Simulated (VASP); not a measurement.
## ScBiSb: single point with PBE

Crystal: ScBiSb.

```
Sc Bi Sb
1.0
     4.01096    0.02877   -0.01484
     0.02877    4.16066   -0.04091
    -0.03293   -0.09077    8.90446
Sc Bi Sb
2 2 2
Direct
  0.28589 0.28187 0.27583
  0.74546 0.74505 0.73474
  0.78174 0.28207 0.01129
  0.24315 0.77216 0.99559
  0.25507 0.19299 0.61956
  0.77938 0.79445 0.37842
```

```
Program                : VASP 6.6.1
Task                   : single point
Functional             : PBE
Potentials or basis    : VASP PAW PBE potentials, release 64 (Sc_sv, Bi_d, Sb)
Cutoff                 : 400 eV
k mesh                 : 4 × 4 × 2
Occupations            : gaussian, width 0.1 eV
Spin                   : no spin polarisation
Dipole correction      : no
Further INCAR settings : ALGO = Normal; EDIFF = 1e-06; NBANDS = 40
```

* Pressure: 8.6 GPa
* Largest force: 1.249 eV/Å
* Band gap on the k mesh: zero (bands 31 and 32 overlap by 1.36 eV)

Forces on the atoms (eV/Å):
```
Sc  -0.223 -0.051  0.469
Sc   0.265 -0.437 -0.656
Bi  -1.180 -0.361 -0.010
Bi   1.222  0.254  0.062
Sb  -0.135  0.539 -0.336
Sb   0.052  0.056  0.470
```

Stress tensor (GPa, compression positive):
```
11.05 -1.40  0.59
-1.40 11.64 -1.60
 0.59 -1.60  3.10
```

Levels at points of the mesh, in eV from the Fermi level:
| k point | band 29 | band 30 | band 31 | band 32 | band 33 | band 34 |
| --- | --- | --- | --- | --- | --- | --- |
| (0.00, 0.00, 0.00) | -0.57 | 0.08 | 0.65 | 1.00 | 1.29 | 1.60 |
| (0.50, 0.00, 0.00) | -0.53 | -0.42 | -0.41 | -0.27 | 0.01 | 0.14 |
| (0.00, 0.50, 0.00) | -0.87 | -0.38 | -0.32 | -0.14 | 0.37 | 0.67 |
| (0.50, 0.50, 0.00) | -1.72 | -1.64 | -0.60 | -0.48 | 2.23 | 2.32 |
| (0.00, 0.00, 0.50) | -0.80 | -0.31 | 0.76 | 1.02 | 1.33 | 1.75 |
| (0.50, 0.00, 0.50) | -0.96 | -0.76 | -0.17 | 0.15 | 1.20 | 1.33 |
| (0.00, 0.50, 0.50) | -0.48 | -0.30 | -0.01 | 0.21 | 1.28 | 1.39 |
| (0.50, 0.50, 0.50) | -1.76 | -1.36 | -0.82 | -0.60 | 2.00 | 2.02 |

Wall time 87 s on 1 thread of Intel Xeon 8481C, on a shared host, peak memory 0.24 GiB.

Caveat: the k points lie up to 0.39 Å⁻¹ apart, too coarse for converged energies and pressures of a metal; spin-orbit coupling is left out, which moves the levels of the heavy elements; forces of over 1 eV/Å act on the atoms, so gaps and moduli don't describe the material at rest.
